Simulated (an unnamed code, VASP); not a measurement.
# Two plane-wave programs on Au

POSCAR

```
Au
1.0
    1.4306453809     -2.5909501575      0.0000000000
    1.4306453809      2.5909501575      0.0000000000
    0.0000000000      0.0000000000      4.7617993547
Au
2
Direct
    0.6653279700      0.3346720300      0.2500000000
    0.3346720300      0.6653279700      0.7500000000
```

INCAR.step1

```
SYSTEM = Au
PREC = Accurate
ENCUT = 520
ISMEAR = 0
SIGMA = 0.15
LREAL = .FALSE.
LASPH = .TRUE.
NELM = 80
NBANDS = 18
GGA = PE
ALGO = Normal
EDIFF = 1E-4
LWAVE = .TRUE.
LCHARG = .FALSE.
```

Contents of INCAR.step2:

```
SYSTEM = Au
PREC = Accurate
ENCUT = 520
EDIFF = 1E-7
ISMEAR = 0
SIGMA = 0.15
LREAL = .FALSE.
LASPH = .TRUE.
NELM = 80
ALGO = Normal
ISIF = 2
LWAVE = .FALSE.
LCHARG = .FALSE.
METAGGA = R2SCAN
LMIXTAU = .TRUE.
NBANDS = 18
ISTART = 1
```

KPOINTS

```
Automatic mesh
0
G
  22 22 12
  0 0 0
```

Input for the unnamed code:

```yaml
crystal:
  lattice:
    - [1.4306453809, -2.5909501575, 0.0]
    - [1.4306453809, 2.5909501575, 0.0]
    - [0.0, 0.0, 4.7617993547]
  atoms:
    - { symbol: Au, position: [0.66532797, 0.33467203, 0.25] }
    - { symbol: Au, position: [0.33467203, 0.66532797, 0.75] }
basis:
  ecutwfc: 500
kpoints:
  mp_grid: { grid: [22, 22, 12] }
hamiltonian:
  xc: r2scan
scf:
  occupations: { method: gaussian, width: 0.15 }
output:
  forces: true
  stress: true
  eigenvalues: true
```

Alike in both runs: task single point; functional r2SCAN; k mesh 22 × 22 × 12; occupations gaussian, width 0.15 eV; no spin polarisation.

|  | VASP | unnamed code |
| --- | --- | --- |
| version | VASP 6.6.1 | unnamed code |
| potentials or method | VASP PAW PBE potentials, release 64 (Au) | scalar-relativistic, plane waves, PAW |
| plane-wave cutoff (eV) | 520 | 500 |
| valence electrons in the cell | 22 | 38 |

```tsv
	VASP	unnamed code	unnamed code less VASP
gap on the k mesh at the Fermi level (eV)	none	none	-
pressure (GPa)	-0.3	-0.5	-0.25
traceless stress, the component that is largest in VASP (GPa)	1.55	1.54	-0.006
rms of the force components (eV/Å)	0.015	0.015	-0.0004
```

VASP's potentials were made for PBE, not for r2SCAN. Atom by atom the forces differ by 0.000 eV/Å (rms over components). A gap of «none» marks a metal or a gap that the smearing closes. VASP's potentials hold 22 valence electrons a cell and the unnamed code's 38, so a difference there can come from the potentials and not from the codes.

Neither program's run includes spin-orbit coupling.

How long it took:

|  | unnamed code | VASP |
| --- | --- | --- |
| wall time | 33 s | not given |
| run on | 1 thread | 1 core |
| processor | Intel Xeon 6975P-C (Granite Rapids) | Intel Xeon 6975P-C (Granite Rapids) |
| launch command | `dft run input.yaml --threads 1 --pin off --max-ram 2560MiB --backend cpu --events-out ev --progress --plain --runs-dir out` | `mpirun -np 1 vasp_std > vasp.out` |

Each time is that of a single run on a host shared with other jobs, which can slow it. A time includes anything else that the run computed. The unnamed code was a development build.
